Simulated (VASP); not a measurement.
# TaS2 in VASP: a series of runs

The runs below take TaS2 through single point, with PBE+D3(BJ).

All numbers are computed with VASP 6.6.1; they aren't measurements. Logs are shortened: lines on timing, memory, paths and dates and some standing lists are left out, and cuts for length are marked.

**1. The cell of the first run**

The cell holds a slab with vacuum, 3 atoms: a = 3.477 Å, b = 3.477 Å, c = 32.180 Å, α = 90.00°, β = 90.00°, γ = 120.00°.

**2. Single point, PBE+D3(BJ)**

INCAR

```
SYSTEM = TaS2
ALGO = Normal
DIPOL = 0.5 0.5 0.500
EDIFF = 1E-6
ENCUT = 400
GGA = PE
GGA_COMPAT = .False.
IDIPOL = 3
ISIF = 2
ISMEAR = 0
IVDW = 12
LASPH = .True.
LCHARG = .False.
LDIPOL = .True.
LREAL = .False.
LWAVE = .False.
NBANDS = 18
NELM = 120
NELMDL = -8
PREC = Accurate
SIGMA = 0.1
```

KPOINTS

```
k-points
0
Gamma
  15 15 1
  0 0 0
```

POSCAR

```
TaS2
1.0
    3.4770000000      0.0000000000      0.0000000000
   -1.7385000000      3.0111703290      0.0000000000
    0.0000000000      0.0000000000     32.1803051422
S Ta
2 1
Direct
    0.6666666667      0.3333333333      0.4512279330
    0.3333333333      0.6666666667      0.5487720670
    0.0000000000      0.0000000000      0.5000000000
```

Potentials or basis: VASP PAW PBE potentials, release 64 (S, Ta_pv).

Run with:

```sh
cat potpaw_PBE.64/S/POTCAR potpaw_PBE.64/Ta_pv/POTCAR > POTCAR
mpirun -np 1 vasp_std > vasp.out
```

OUTCAR:

```text
SYSTEM = TaS2
   EDIFF = 1E-6
   ENCUT = 400
   GGA = PE
   ISIF = 2
   ISMEAR = 0
   IVDW = 12
   LASPH = .True.
   LREAL = .False.
   NELM = 120
   NELMDL = -8
   PREC = Accurate
 IVDW          = 12

 ion  position               nearest neighbor table
   1  0.667  0.333  0.451-   3 2.55   3 2.55   3 2.55
   2  0.333  0.667  0.549-   3 2.55   3 2.55   3 2.55
   3  0.000  0.000  0.500-   1 2.55   2 2.55   1 2.55   2 2.55   1 2.55   2 2.55

  LATTYP: Found a hexagonal cell.
 ALAT       =     3.4770000000
 C/A-ratio  =     9.2551927357

  Lattice vectors:

 A1 = (   3.4770000000,   0.0000000000,   0.0000000000)
 A2 = (  -1.7385000000,   3.0111703290,   0.0000000000)
 A3 = (   0.0000000000,   0.0000000000,  32.1803051422)

Analysis of symmetry for initial positions (statically):
=====================================================================
 Subroutine PRICEL returns:
 Original cell was already a primitive cell.

 Routine SETGRP: Setting up the symmetry group for a
 hexagonal supercell.

 Subroutine GETGRP returns: Found 12 space group operations
 (whereof 12 operations were pure point group operations)
 out of a pool of 24 trial point group operations.

The static configuration has the point symmetry D_3d.

Analysis of symmetry for dynamics (positions and initial velocities):
=====================================================================
 Subroutine PRICEL returns:
 Original cell was already a primitive cell.

 Routine SETGRP: Setting up the symmetry group for a
 hexagonal supercell.

 Subroutine GETGRP returns: Found 12 space group operations
 (whereof 12 operations were pure point group operations)
 out of a pool of 24 trial point group operations.

The dynamic configuration has the point symmetry D_3d.

 Subroutine INISYM returns: Found 12 space group operations
 (whereof 12 operations are pure point group operations),
 and found     1 'primitive' translations

----------------------------------------------------------------------------------------

                                     Primitive cell

  volume of cell :     336.9226

  direct lattice vectors                    reciprocal lattice vectors
     3.477000000  0.000000000  0.000000000     0.287604257  0.166048395  0.000000000
    -1.738500000  3.011170329  0.000000000     0.000000000  0.332096790  0.000000000
[... 92 lines left out ...]
   NFREE  =      0    steps in history (QN), initial steepest desc. (CG)
   ISIF   =      2    stress and relaxation
   ISYM   =      2    0-nonsym 1-usesym 2-fastsym
   POTIM  = 0.5000    time-step for ionic-motion
   TEBEG  =    0.0;   TEEND  =   0.0 temperature during run
   PSTRESS=    0.0 pullay stress
   NELECT =      23.0000    total number of electrons
   NUPDOWN=      -1.0000    fix difference up-down
   EMIN   =  10.00;   EMAX   =-10.00  energy-range for DOS
   EFERMI =   0.00;   METHOD = LEGACY
   ISMEAR =     0;   SIGMA  =   0.10  broadening in eV -4-tet -1-fermi 0-gaus
   EFERMI_NEDOS =   21; number of points for ismear=-14 and -15
   IALGO  =     38    algorithm
   IMIX   =      4    mixing-type and parameters
     AMIX     =   0.40;   BMIX     =  1.00
     AMIX_MAG =   1.60;   BMIX_MAG =  1.00
  volume/ion in A,a.u.               =     112.31       757.89
  Fermi-wavevector in a.u.,A,eV,Ry     =   0.669074  1.264366  6.090781  0.447660
  Thomas-Fermi vector in A             =   1.744178
   LORBIT       =      0    0 simple, 1 ext, 2 COOP (PROOUT), +10 PAW based schemes
   GGA     = PE    functional components
   LHFCALC =     F    Hartree Fock is set to
   AEXX    =    0.0000 exact exchange contribution
   IVDW    =    12    specifies the selected vdW correction
   LEPSILON=     F    determine dielectric tensor
   LRPA    =     F    only Hartree local field effects (RPA)
 non-spin polarized calculation
 Gauss-broadening in eV      SIGMA  =   0.10
  energy-cutoff  :      400.00
  volume of cell :      336.92
 maximum number of plane-waves:      6160
 NGX is ok and might be reduce to    24

 dipolmoment           0.000000      0.000000      0.000000 electrons x Angstroem

 number of electron      22.9999996 magnetization

 dipolmoment           0.000000      0.000000     -0.000000 electrons x Angstroem

 Free energy of the ion-electron system (eV)
  ---------------------------------------------------
  ext. energy  EPLUGINS =         0.00000000
  ---------------------------------------------------
  free energy    TOTEN  =       -23.01129224 eV

  energy without entropy =      -23.00278771  energy(sigma->0) =      -23.00703997

 E-fermi :  -3.3294     XC(G=0):  -2.2247

 val. band max:       -3.3960388388   @ k =   0.3333   0.1333   0.0000
 cond. band min:      -3.3025871262   @ k =   0.1333   0.0000   0.0000
 fundamental gap:      0.0934517127
 Fermi energy:        -3.3293830841

 k-point     1 :       0.0000    0.0000    0.0000
  band No.  band energies     occupation
      1     -38.9338      2.00000
      2     -38.9338      2.00000
      3     -38.8869      2.00000
      4     -17.5225      2.00000
      5     -16.2927      2.00000
      6      -9.1309      2.00000
[... 481 lines left out ...]
      5     -15.8132      2.00000
      6      -9.0529      2.00000
[... 10 lines left out ...]
     17       2.5585      0.00000
     18       3.0682      0.00000

 [... further k-points ...]

------------------------ aborting loop because EDIFF is reached ----------------------------------------

 vacuum level on the upper side and lower side of the slab       (xc-potential included)        -0.006        -0.006

 Edisp (eV)   -0.78223

 E8    (eV) :    -0.3572

  FORCE on cell =-STRESS in cart. coord.  units (eV):
  Direction    XX          YY          ZZ          XY          YZ          ZX
  --------------------------------------------------------------------------------------
  -------------------------------------------------------------------------------------
  Total      -4.36668    -4.36668    -3.58957    -0.00000    -0.00000    -0.00000
  in kB     -20.76499   -20.76499   -17.06959    -0.00000    -0.00000    -0.00000
  external pressure =      -19.53 kB  Pullay stress =        0.00 kB

 VOLUME and BASIS-vectors are now :
 -----------------------------------------------------------------------------
  energy-cutoff  :      400.00
  volume of cell :      336.92
      direct lattice vectors                 reciprocal lattice vectors
     3.477000000  0.000000000  0.000000000     0.287604257  0.166048395  0.000000000
    -1.738500000  3.011170329  0.000000000     0.000000000  0.332096790  0.000000000
     0.000000000  0.000000000 32.180305142     0.000000000  0.000000000  0.031074907

 POSITION                                       TOTAL-FORCE (eV/Angst)
 -----------------------------------------------------------------------------------
      1.73850      1.00372     14.52065        -0.000000      0.000000      1.136295
     -0.00000      2.00745     17.65965         0.000000     -0.000000     -1.136295
      0.00000      0.00000     16.09015         0.000000      0.000000      0.000000
 -----------------------------------------------------------------------------------
    total drift:                               -0.000000     -0.000000      0.000000

  FREE ENERGIE OF THE ION-ELECTRON SYSTEM (eV)
  ---------------------------------------------------
  free  energy   TOTEN  =       -23.7935172675 eV

  energy  without entropy=      -23.7850127405  energy(sigma->0) =      -23.78926500

 vacuum level on the upper side and lower side of the slab         1.840         1.840
```

It took 3 min on 1 thread of Intel Xeon 8481C, shared host; peak memory 0.37 GiB.

Results:

* Free energy: -23.7935 eV
* Largest force: 1.136 eV/Å
* Band gap on the k mesh: zero (an odd number of electrons rules out a gap without spin polarisation)
* Dispersion energy per atom: -0.261 eV

Forces on the atoms (eV/Å):
```
S    0.000  0.000  1.136
S    0.000  0.000 -1.136
Ta   0.000  0.000  0.000
```

Caveat: spin-orbit coupling is left out, which moves the levels of the heavy elements; an odd number of electrons without spin polarisation forces a metal; a magnetic or distorted state may lie lower.

**3. Single point, PBE+D3(BJ)**

This run uses another cell than the first one.

INCAR

```
ALGO = Normal
DIPOL = 0.5 0.5 0.500
EDIFF = 1E-6
ENCUT = 400
GGA = PE
GGA_COMPAT = F
IDIPOL = 3
ISIF = 2
ISMEAR = 0
IVDW = 12
LASPH = T
LCHARG = T
LDIPOL = T
LELF = T
LREAL = F
LVACPOTAV = T
LVHAR = T
LWAVE = F
NBANDS = 18
NELM = 120
NELMDL = -8
PREC = Accurate
SIGMA = 0.1
```

KPOINTS

```
k-points
0
Gamma
  15 15 1
```

POSCAR

```
TaS2
1.0
    3.2990000000      0.0000000000      0.0000000000
   -1.6495000000      2.8570178071      0.0000000000
    0.0000000000      0.0000000000     32.1803051422
S Ta
2 1
Direct
    0.6666666667      0.3333333333      0.4520669555
    0.3333333333      0.6666666667      0.5479330445
    0.0000000000      0.0000000000      0.5000000000
```

Potentials or basis: VASP PAW PBE potentials, release 64 (S, Ta_pv).

Run with:

```sh
cat potpaw_PBE.64/S/POTCAR potpaw_PBE.64/Ta_pv/POTCAR > POTCAR
mpirun -np 1 vasp_std > vasp.out
```

Wall time 2.1 min (1 thread of Intel Xeon 8481C, shared host); peak memory 0.39 GiB.

The run converged. Its results:

```yaml
Free_energy: -23.9817 eV
Largest_force: 0.316 eV/Å
Band_gap_on_the_k_mesh: zero (an odd number of electrons rules out a gap without spin polarisation)
Dispersion_energy_per_atom: -0.293 eV
Work_function_of_the_upper_face: 5.04 eV
Work_function_of_the_lower_face: 5.04 eV
```

Forces on the atoms (eV/Å):
```
S    0.000  0.000 -0.316
S    0.000  0.000  0.316
Ta   0.000  0.000  0.000
```

Levels at points of the mesh, in eV from the Fermi level:
```csv
k point,band 7,band 8,band 9,band 10,band 11,band 12,band 13,band 14,band 15,band 16
"(0.00, 0.00, 0.00)",-3.74,-3.74,-2.72,-0.55,-0.55,0.23,0.23,0.30,4.16,4.16
```

Caveat: spin-orbit coupling is left out, which moves the levels of the heavy elements; an odd number of electrons without spin polarisation forces a metal; a magnetic or distorted state may lie lower.

**4. Single point, PBE+D3(BJ)**

This run uses another cell than the first one.

INCAR

```
PREC     = Accurate       # precision mode
ENCUT    = 400            # plane-wave cutoff, eV
EDIFF    = 1E-6           # SCF threshold, eV
ISMEAR   = 0              # smearing method
SIGMA    = 0.1            # smearing width, eV
LREAL    = F              # projectors in reciprocal space
LASPH    = T              # aspherical terms in the spheres
NELM     = 120            # most SCF steps
ALGO     = Normal         # electronic algorithm
ISIF     = 2              # what is computed and relaxed
LWAVE    = F              # write WAVECAR
LCHARG   = F              # write CHGCAR
LDIPOL   = T            
IDIPOL   = 3            
DIPOL    = 0.5 0.5 0.500
GGA      = PE             # functional
IVDW     = 12             # dispersion correction
NBANDS   = 18             # bands
GGA_COMPAT= F            
NELMDL   = -8
```

KPOINTS

```
Automatic mesh
0
Gamma
  15 15 1
```

POSCAR

```
TaS2
1.0
    3.2540000000      0.0000000000      0.0000000000
   -1.6270000000      2.8180466639      0.0000000000
    0.0000000000      0.0000000000     32.1803051422
S Ta
2 1
Direct
    0.6666666667      0.3333333333      0.4545529480
    0.3333333333      0.6666666667      0.5454470520
    0.0000000000      0.0000000000      0.5000000000
```

Run with:

```sh
cat potpaw_PBE.64/S/POTCAR potpaw_PBE.64/Ta_pv/POTCAR > POTCAR
mpirun -np 1 vasp_std > vasp.out
```

It took 2.9 min on 1 thread of Intel Xeon 8481C, shared host; peak memory 0.38 GiB.

Results (log left out):

- Free energy: -23.6912 eV
- Largest force: 2.213 eV/Å
- Band gap on the k mesh: zero (an odd number of electrons rules out a gap without spin polarisation)
- Dispersion energy per atom: -0.307 eV

Forces on the atoms (eV/Å):
```
S    0.000  0.000 -2.213
S    0.000  0.000  2.213
Ta   0.000  0.000  0.000
```

Levels at points of the mesh, in eV from the Fermi level:
| k point | band 7 | band 8 | band 9 | band 10 | band 11 | band 12 | band 13 | band 14 | band 15 | band 16 |
| --- | --- | --- | --- | --- | --- | --- | --- | --- | --- | --- |
| (0.00, 0.00, 0.00) | -4.30 | -4.30 | -2.79 | -0.65 | -0.65 | 0.06 | 0.06 | 0.48 | 4.49 | 4.50 |

Caveat: spin-orbit coupling is left out, which moves the levels of the heavy elements; an odd number of electrons without spin polarisation forces a metal; a magnetic or distorted state may lie lower.

**5. Summary**

| cell | gap on the mesh (eV) | largest force (eV/Å) |
| --- | --- | --- |
| a = 3.477, b = 3.477, c = 32.180 Å, angles 90.0, 90.0, 120.0°, 3 atoms, atomic positions A | none | 1.14 |
| a = 3.299, b = 3.299, c = 32.180 Å, angles 90.0, 90.0, 120.0°, 3 atoms, atomic positions B | none | 0.32 |
| a = 3.254, b = 3.254, c = 32.180 Å, angles 90.0, 90.0, 120.0°, 3 atoms, atomic positions C | none | 2.21 |

Alike in all rows: task single point; level PBE+D3(BJ); potentials or basis VASP PAW PBE potentials, release 64 (S, Ta_pv); no spin polarisation; k mesh 15 × 15 × 1; cutoff (eV) 400; smearing gaussian 0.1 eV.

Caveats: spin-orbit coupling is left out, which moves the levels of the heavy elements; an odd number of electrons without spin polarisation forces a metal; a magnetic or distorted state may lie lower.

Absolute energies hang on the potentials; compare differences alone.

The gap in the log of VASP goes by the Fermi energy; the results here count the filled bands.